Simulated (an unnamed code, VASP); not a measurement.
## Al2Ru in VASP and in the unnamed code

```xyz
12
Lattice="-3.1218 0.0000 0.0000 0.0000 -3.1218 0.0000 0.0000 0.0000 21.3900" Properties=species:S:1:pos:R:3 pbc="T T T"
Al    0.0000    0.0000    3.4548
Al   -1.5609   -1.5609   16.1223
Al    0.0000    0.0000   11.8998
Al   -1.5609   -1.5609    7.6773
Al   -1.5609   -1.5609    4.9902
Al   -3.1218   -3.1218    0.7677
Al   -1.5609   -1.5609   13.4352
Al   -3.1218   -3.1218    9.2127
Ru    0.0000    0.0000    6.3337
Ru   -1.5609   -1.5609    2.1112
Ru    0.0000    0.0000   14.7787
Ru   -1.5609   -1.5609   10.5562
```

Alike in both runs: task single point; functional r2SCAN; k mesh 15 × 15 × 3; occupations gaussian, width 0.15 eV; no spin polarisation.

```csv
,VASP,unnamed code
version,VASP 6.6.1,unnamed code
potentials or method,"VASP PAW PBE potentials, release 64 (Al, Ru_pv)","scalar-relativistic, plane waves, PAW"
plane-wave cutoff (eV),520,500
valence electrons in the cell,80,88
```

|  | VASP | unnamed code | unnamed code less VASP |
| --- | --- | --- | --- |
| gap on the k mesh at the Fermi level (eV) | none | none | - |
| pressure (GPa) | -2.8 | -2.7 | +0.04 |
| traceless stress, the component that is largest in VASP (GPa) | 0.96 | 0.99 | +0.027 |
| rms of the force components (eV/Å) | 0.092 | 0.096 | +0.0040 |

VASP's potentials were made for PBE, not for r2SCAN. Atom by atom the forces differ by 0.007 eV/Å (rms over components). A gap of «none» marks a metal or a gap that the smearing closes. The functional is the same, so the differences come from potentials, cutoffs and numerics. VASP's potentials hold 80 valence electrons a cell and the unnamed code's 88, so a difference there can come from the potentials and not from the codes.

Run times:

|  | VASP | unnamed code |
| --- | --- | --- |
| wall time | not given | 38 s |
| run on | 4 cores (one MPI rank each) | 2 threads |
| processor | virtual AMD Turin | virtual AMD Turin (Zen 5) |
| launch command | `mpirun -np 4 vasp_std > vasp.out` | `dft run input.yaml --threads 2 --pin off --max-ram 5120MiB --backend cpu --events-out ev --progress --plain --runs-dir out` |

Each time is that of a single run on a host shared with other jobs, which can slow it. A run may also have computed things that aren't shown. The unnamed code was a development build.
